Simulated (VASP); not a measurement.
# Al6NiPd5 (P4/mmm) in VASP: a series of runs

The runs below take Al6NiPd5 through single point, with PBE, LDA.

Everything below comes from runs of VASP 6.6.1. Logs are shortened: lines on timing, memory, paths and dates and some standing lists are left out, and cuts for length are marked.

**1. The cell of the first run**

The structure is tetragonal, space group P4/mmm (No. 123). Conventional cell: a = 4.297 Å, b = 4.297 Å, c = 9.215 Å, α = 90.00°, β = 90.00°, γ = 90.00°. Within 3.4 Å of Al (site symmetry 2mm) lie 2 Ni at 2.60 Å and 6 Pd at 2.60 to 2.68 Å and 6 Al at 2.93 to 3.14 Å. Al (site symmetry mmm) has 8 Pd at 2.65 to 2.67 Å and 6 Al at 3.04 to 3.14 Å within 3.5 Å. Within 3.4 Å of Ni (site symmetry 4/mmm) lie 8 Al at 2.60 Å and 6 Pd at 3.02 to 3.04 Å. Within 3.5 Å of Pd (site symmetry 4mm) lie 8 Al at 2.65 to 2.67 Å and 1 Ni at 3.02 Å and 5 Pd at 3.04 to 3.18 Å. Within 3.5 Å of Pd (site symmetry 4mm) lie 8 Al at 2.65 to 2.68 Å and 6 Pd at 3.04 to 3.09 Å. Within 3.4 Å of Pd (site symmetry 4/mmm) lie 8 Al at 2.60 Å and 4 Ni at 3.04 Å and 2 Pd at 3.06 Å.

**2. Single point, PBE**

Input file INCAR:

```
PREC     = Accurate       # precision mode
ENCUT    = 520            # plane-wave cutoff, eV
EDIFF    = 1E-6           # SCF threshold, eV
ISMEAR   = 0              # smearing method
SIGMA    = 0.1            # smearing width, eV
LREAL    = F              # projectors in reciprocal space
LASPH    = T              # aspherical terms in the spheres
NELM     = 80             # most SCF steps
ALGO     = Fast           # electronic algorithm
ISIF     = 2              # what is computed and relaxed
LWAVE    = F              # write WAVECAR
LCHARG   = F              # write CHGCAR
GGA      = PE             # functional
NBANDS   = 51             # bands
```

Input file KPOINTS:

```
regular mesh
0
Gamma
  10 10 4
```

Input file POSCAR:

```
Al6NiPd5
1.0
    4.2973147030      0.0000000000      0.0000000000
    0.0000000000      4.2973147030      0.0000000000
    0.0000000000      0.0000000000      9.2150195591
Al Ni Pd
6 1 5
Direct
    0.0000000000      0.5000000000      0.6592264078
    0.0000000000      0.5000000000      0.0000000000
    0.0000000000      0.5000000000      0.3407735922
    0.5000000000      0.0000000000      0.6592264078
    0.5000000000      0.0000000000      0.0000000000
    0.5000000000      0.0000000000      0.3407735922
    0.0000000000      0.0000000000      0.5000000000
    0.0000000000      0.0000000000      0.8276779425
    0.0000000000      0.0000000000      0.1723220575
    0.5000000000      0.5000000000      0.8323599580
    0.5000000000      0.5000000000      0.1676400420
    0.5000000000      0.5000000000      0.5000000000
```

Potentials or basis: VASP PAW PBE potentials, release 64 (Al, Ni, Pd).

Launch:

```
cat potpaw_PBE.64/Al/POTCAR potpaw_PBE.64/Ni/POTCAR potpaw_PBE.64/Pd/POTCAR > POTCAR
mpirun -np 1 vasp_std > vasp.out
```

OUTCAR:

```text
PREC = Accurate
   ENCUT = 520
   EDIFF = 1E-6
   ISMEAR = 0
   LREAL = F
   LASPH = T
   NELM = 80
   ISIF = 2
   GGA = PE

 ion  position               nearest neighbor table
   1  0.000  0.500  0.659-   7 2.60  12 2.60   7 2.60  12 2.60   8 2.65   8 2.65  10 2.68  10 2.68
                             3 2.93   4 3.04   4 3.04   4 3.04   4 3.04   2 3.14
   2  0.000  0.500  0.000-  10 2.65  11 2.65  10 2.65  11 2.65   8 2.67   9 2.67   8 2.67   9 2.67
                             5 3.04   5 3.04   5 3.04   5 3.04   1 3.14   3 3.14
   3  0.000  0.500  0.341-   7 2.60  12 2.60   7 2.60  12 2.60   9 2.65   9 2.65  11 2.68  11 2.68
                             1 2.93   6 3.04   6 3.04   6 3.04   6 3.04   2 3.14
   4  0.500  0.000  0.659-   7 2.60  12 2.60  12 2.60   7 2.60   8 2.65   8 2.65  10 2.68  10 2.68
                             6 2.93   1 3.04   1 3.04   1 3.04   1 3.04   5 3.14
   5  0.500  0.000  0.000-  10 2.65  11 2.65  10 2.65  11 2.65   8 2.67   9 2.67   8 2.67   9 2.67
                             2 3.04   2 3.04   2 3.04   2 3.04   6 3.14   4 3.14
   6  0.500  0.000  0.341-   7 2.60  12 2.60  12 2.60   7 2.60   9 2.65   9 2.65  11 2.68  11 2.68
                             4 2.93   3 3.04   3 3.04   3 3.04   3 3.04   5 3.14
   7  0.000  0.000  0.500-   1 2.60   3 2.60   4 2.60   6 2.60   1 2.60   3 2.60   4 2.60   6 2.60
                             8 3.02   9 3.02  12 3.04  12 3.04  12 3.04  12 3.04
   8  0.000  0.000  0.828-   1 2.65   4 2.65   1 2.65   4 2.65   2 2.67   2 2.67   5 2.67   5 2.67
                             7 3.02  10 3.04  10 3.04  10 3.04  10 3.04   9 3.18
   9  0.000  0.000  0.172-   3 2.65   6 2.65   3 2.65   6 2.65   2 2.67   5 2.67   5 2.67   2 2.67
                             7 3.02  11 3.04  11 3.04  11 3.04  11 3.04   8 3.18
  10  0.500  0.500  0.832-   2 2.65   5 2.65   5 2.65   2 2.65   4 2.68   4 2.68   1 2.68   1 2.68
                             8 3.04   8 3.04   8 3.04   8 3.04  12 3.06  11 3.09
  11  0.500  0.500  0.168-   2 2.65   5 2.65   5 2.65   2 2.65   3 2.68   6 2.68   6 2.68   3 2.68
                             9 3.04   9 3.04   9 3.04   9 3.04  12 3.06  10 3.09
  12  0.500  0.500  0.500-   1 2.60   3 2.60   4 2.60   6 2.60   4 2.60   6 2.60   1 2.60   3 2.60
                             7 3.04   7 3.04   7 3.04   7 3.04  11 3.06  10 3.06

  LATTYP: Found a simple tetragonal cell.
 ALAT       =     4.2973147030
 C/A-ratio  =     2.1443669352

  Lattice vectors:

 A1 = (   4.2973147030,   0.0000000000,   0.0000000000)
 A2 = (   0.0000000000,   4.2973147030,   0.0000000000)
 A3 = (   0.0000000000,   0.0000000000,   9.2150195591)

Analysis of symmetry for initial positions (statically):
=====================================================================
 Subroutine PRICEL returns:
 Original cell was already a primitive cell.

 Routine SETGRP: Setting up the symmetry group for a
 simple tetragonal supercell.

 Subroutine GETGRP returns: Found 16 space group operations
 (whereof 16 operations were pure point group operations)
 out of a pool of 16 trial point group operations.

The static configuration has the point symmetry D_4h.

Analysis of symmetry for dynamics (positions and initial velocities):
=====================================================================
 Subroutine PRICEL returns:
 Original cell was already a primitive cell.

 Routine SETGRP: Setting up the symmetry group for a
 simple tetragonal supercell.

 Subroutine GETGRP returns: Found 16 space group operations
 (whereof 16 operations were pure point group operations)
 out of a pool of 16 trial point group operations.

The dynamic configuration has the point symmetry D_4h.

 Subroutine INISYM returns: Found 16 space group operations
 (whereof 16 operations are pure point group operations),
 and found     1 'primitive' translations

----------------------------------------------------------------------------------------

                                     Primitive cell

  volume of cell :     170.1730

  direct lattice vectors                    reciprocal lattice vectors
     4.297314703  0.000000000  0.000000000     0.232703460  0.000000000  0.000000000
     0.000000000  4.297314703  0.000000000     0.000000000  0.232703460  0.000000000
     0.000000000  0.000000000  9.215019559     0.000000000  0.000000000  0.108518489

  length of vectors
     4.297314703  4.297314703  9.215019559     0.232703460  0.232703460  0.108518489

  position of ions in fractional coordinates (direct lattice)
[... 41 lines left out ...]
     0.000000000  0.000000000  0.027129622     0.000000000  0.000000000  0.250000000

  Length of vectors
     0.023270346  0.023270346  0.027129622

  Shift w.r.t. Gamma in fractional coordinates (k-lattice)
     0.000000000  0.000000000  0.000000000

 Subroutine IBZKPT returns following result:
 ===========================================

 Found     63 irreducible k-points:

 Following reciprocal coordinates:
            Coordinates               Weight
  0.000000  0.000000  0.000000      1.000000
  0.100000  0.000000  0.000000      4.000000
  0.200000  0.000000  0.000000      4.000000
  0.300000  0.000000  0.000000      4.000000
  0.400000  0.000000  0.000000      4.000000
  0.500000  0.000000  0.000000      2.000000
[... 16 lines left out ...]
  0.100000  0.000000  0.250000      8.000000
  0.200000  0.000000  0.250000      8.000000
 [... further k-points ...]
   k-points           NKPTS =     63   k-points in BZ     NKDIM =     63   number of bands    NBANDS=     51
   number of dos      NEDOS =    301   number of ions     NIONS =     12
   total plane-waves  NPLWV =  71680
   dimension x,y,z NGX =    32 NGY =   32 NGZ =   70
   dimension x,y,z NGXF=    64 NGYF=   64 NGZF=  140
   ions per type =               6   1   5
   NGX,Y,Z   is equivalent  to a cutoff of  12.38, 12.38, 12.63 a.u.
   NGXF,Y,Z  is equivalent  to a cutoff of  24.76, 24.76, 25.26 a.u.
 SYSTEM =  unknown system
   PREC   = accura    normal or accurate (medium, high low for compatibility)
   ISTART =      0    job   : 0-new  1-cont  2-samecut
   ICHARG =      2    charge: 1-file 2-atom 10-const
   ISPIN  =      1    spin polarized calculation?
   LNONCOLLINEAR =      F non collinear calculations
   LSORBIT =      F    spin-orbit coupling
   LASPH  =      T    aspherical Exc in radial PAW
   ENCUT  =  520.0 eV  38.22 Ry    6.18 a.u.   7.99  7.99 17.13*2*pi/ulx,y,z
   NELM   =     80;   NELMIN=  2; NELMDL= -5     # of ELM steps
   EDIFF  = 0.1E-05   stopping-criterion for ELM
   LREAL  =      F    real-space projection
   EDIFFG = 0.1E-04   stopping-criterion for IOM
   NSW    =      0    number of steps for IOM
   IBRION =     -1    ionic relax: 0-MD 1-quasi-New 2-CG
   NFREE  =      0    steps in history (QN), initial steepest desc. (CG)
   ISIF   =      2    stress and relaxation
   ISYM   =      2    0-nonsym 1-usesym 2-fastsym
   POTIM  = 0.5000    time-step for ionic-motion
   TEBEG  =    0.0;   TEEND  =   0.0 temperature during run
   PSTRESS=    0.0 pullay stress
   NELECT =      78.0000    total number of electrons
   NUPDOWN=      -1.0000    fix difference up-down
   EMIN   =  10.00;   EMAX   =-10.00  energy-range for DOS
   EFERMI =   0.00;   METHOD = LEGACY
   ISMEAR =     0;   SIGMA  =   0.10  broadening in eV -4-tet -1-fermi 0-gaus
   EFERMI_NEDOS =   21; number of points for ismear=-14 and -15
   IALGO  =     68    algorithm
   IMIX   =      4    mixing-type and parameters
     AMIX     =   0.40;   BMIX     =  1.00
     AMIX_MAG =   1.60;   BMIX_MAG =  1.00
  volume/ion in A,a.u.               =      14.18        95.70
  Fermi-wavevector in a.u.,A,eV,Ry     =   1.262243  2.385293 21.677570  1.593256
  Thomas-Fermi vector in A             =   2.395661
   LORBIT       =      0    0 simple, 1 ext, 2 COOP (PROOUT), +10 PAW based schemes
   GGA     = PE    functional components
   LHFCALC =     F    Hartree Fock is set to
   AEXX    =    0.0000 exact exchange contribution
   IVDW    =     0    specifies the selected vdW correction
   LEPSILON=     F    determine dielectric tensor
   LRPA    =     F    only Hartree local field effects (RPA)
 non-spin polarized calculation
 RMM-DIIS sequential band-by-band and
 Gauss-broadening in eV      SIGMA  =   0.10
  energy-cutoff  :      520.00
  volume of cell :      170.17
 maximum number of plane-waves:      4632
 NGX is ok and might be reduce to    32
   NGX = 15   NGY = 15   NGZ = 35

 number of electron      77.9999959 magnetization

 Free energy of the ion-electron system (eV)
  ---------------------------------------------------
  ext. energy  EPLUGINS =         0.00000000
  ---------------------------------------------------
  free energy    TOTEN  =       -63.80717890 eV

  energy without entropy =      -63.78180221  energy(sigma->0) =      -63.79449055

 E-fermi :  10.1609     XC(G=0): -11.9480

 val. band max:       10.1567301950   @ k =   0.2000   0.2000   0.2500
 cond. band min:      10.1631836510   @ k =   0.3000   0.2000   0.0000
 fundamental gap:      0.0064534560
 Fermi energy:        10.1608505376

 k-point     1 :       0.0000    0.0000    0.0000
  band No.  band energies     occupation
      1      -0.3182      2.00000
      2       1.4274      2.00000
      3       1.5642      2.00000
      4       3.3876      2.00000
      5       4.0388      2.00000
      6       4.4167      2.00000
[... 1285 lines left out ...]
     50      14.4037      0.00000
     51      14.9858      0.00000

 [... further k-points ...]

------------------------ aborting loop because EDIFF is reached ----------------------------------------

  FORCE on cell =-STRESS in cart. coord.  units (eV):
  Direction    XX          YY          ZZ          XY          YZ          ZX
  --------------------------------------------------------------------------------------
  -------------------------------------------------------------------------------------
  Total       -0.0146906     -0.0146906      0.0196918      0.0000000      0.0000000     -0.0000000
  in kB       -0.1383119     -0.1383119      0.1853981      0.0000000      0.0000000     -0.0000000
  external PRESSURE =      -0.0304085 kB  Pullay stress =       0.0000000 kB

 VOLUME and BASIS-vectors are now :
 -----------------------------------------------------------------------------
  energy-cutoff  :      520.00
  volume of cell :      170.17
      direct lattice vectors                 reciprocal lattice vectors
     4.297314703  0.000000000  0.000000000     0.232703460  0.000000000  0.000000000
     0.000000000  4.297314703  0.000000000     0.000000000  0.232703460  0.000000000
     0.000000000  0.000000000  9.215019559     0.000000000  0.000000000  0.108518489

 POSITION                                       TOTAL-FORCE (eV/Angst)
 -----------------------------------------------------------------------------------
      0.00000      2.14866      6.07478        -0.000000      0.000000      0.000858
      0.00000      2.14866      0.00000         0.000000      0.000000      0.000000
      0.00000      2.14866      3.14024         0.000000      0.000000     -0.000858
      2.14866      0.00000      6.07478         0.000000      0.000000      0.000858
      2.14866      0.00000      0.00000         0.000000      0.000000      0.000000
      2.14866      0.00000      3.14024        -0.000000     -0.000000     -0.000858
      0.00000      0.00000      4.60751         0.000000      0.000000      0.000000
      0.00000      0.00000      7.62707         0.000000      0.000000      0.003642
      0.00000      0.00000      1.58795        -0.000000     -0.000000     -0.003642
      2.14866      2.14866      7.67021         0.000000      0.000000      0.001277
      2.14866      2.14866      1.54481         0.000000      0.000000     -0.001277
      2.14866      2.14866      4.60751         0.000000      0.000000      0.000000
 -----------------------------------------------------------------------------------
    total drift:                                0.000000     -0.000000      0.000000

  FREE ENERGIE OF THE ION-ELECTRON SYSTEM (eV)
  ---------------------------------------------------
  free  energy   TOTEN  =       -63.8071789004 eV

  energy  without entropy=      -63.7818022095  energy(sigma->0) =      -63.79449055
```

Run time: 5.7 min. Hardware: 1 thread of Intel Xeon 6975P-C (Granite Rapids), shared host; peak memory 0.56 GiB.

What came out:

| Item | Value |
| --- | --- |
| Free energy | -63.8072 eV |
| Pressure | 0.0 GPa |
| Largest force | 0.004 eV/Å |
| Band gap on the k mesh | zero (bands 39 and 40 overlap by 2.59 eV) |

Forces on the atoms (eV/Å):
```
Al   0.000  0.000  0.001
Al   0.000  0.000  0.000
Al   0.000  0.000 -0.001
Al   0.000  0.000  0.001
Al   0.000  0.000  0.000
Al   0.000  0.000 -0.001
Ni   0.000  0.000  0.000
Pd   0.000  0.000  0.004
Pd   0.000  0.000 -0.004
Pd   0.000  0.000  0.001
Pd   0.000  0.000 -0.001
Pd   0.000  0.000  0.000
```

**3. Single point, LDA**

Input file INCAR:

```
SYSTEM = Al6NiPd5
PREC = Accurate ; ENCUT = 520
EDIFF = 1E-7 ; ISMEAR = 0
SIGMA = 0.1 ; LREAL = .False.
LASPH = .True. ; NELM = 80
ALGO = Fast ; ISIF = 2
LWAVE = .False. ; LCHARG = .False.
GGA = CA ; NBANDS = 51
```

Input file KPOINTS:

```
regular mesh
0
Gamma
  10 10 4
  0 0 0
```

POSCAR is that of step 2.

Potentials or basis: VASP PAW LDA potentials, release 64 (Al, Ni, Pd).

Launch:

```
cat potpaw_LDA.64/Al/POTCAR potpaw_LDA.64/Ni/POTCAR potpaw_LDA.64/Pd/POTCAR > POTCAR
mpirun -np 1 vasp_std > vasp.out
```

Run time: 7.2 min. Hardware: 1 thread of Intel Xeon 6975P-C (Granite Rapids), shared host; peak memory 0.51 GiB.

It converged, with:

| Quantity | Value |
| --- | --- |
| Free energy | -74.3078 eV |
| Pressure | -9.1 GPa |
| Largest force | 0.010 eV/Å |
| Band gap on the k mesh | zero (bands 39 and 40 overlap by 2.59 eV) |

Forces on the atoms (eV/Å):
```
Al   0.000  0.000  0.002
Al   0.000  0.000  0.000
Al   0.000  0.000 -0.002
Al   0.000  0.000  0.002
Al   0.000  0.000  0.000
Al   0.000  0.000 -0.002
Ni   0.000  0.000  0.000
Pd   0.000  0.000 -0.010
Pd   0.000  0.000  0.010
Pd   0.000  0.000  0.010
Pd   0.000  0.000 -0.010
Pd   0.000  0.000  0.000
```

Levels at points of the mesh, in eV from the Fermi level:
| k point | band 36 | band 37 | band 38 | band 39 | band 40 | band 41 |
| --- | --- | --- | --- | --- | --- | --- |
| (0.00, 0.00, 0.00) | -0.47 | -0.35 | 0.71 | 0.71 | 0.94 | 0.94 |
| (0.50, 0.00, 0.00) | -1.90 | 1.04 | 1.05 | 1.15 | 1.16 | 1.20 |
| (0.50, 0.50, 0.00) | -1.79 | -1.22 | -1.11 | -1.11 | -1.01 | -0.95 |
| (0.00, 0.00, 0.50) | -0.96 | -0.96 | -0.96 | 1.34 | 1.70 | 1.86 |
| (0.50, 0.00, 0.50) | -1.34 | -0.88 | -0.74 | 1.58 | 1.76 | 1.88 |
| (0.50, 0.50, 0.50) | -1.84 | -1.75 | -1.50 | -0.97 | -0.96 | -0.93 |

Caveat: the cell stands under tension. Spin polarisation is off, so any magnetic state and its effect on volume and gap are missing.
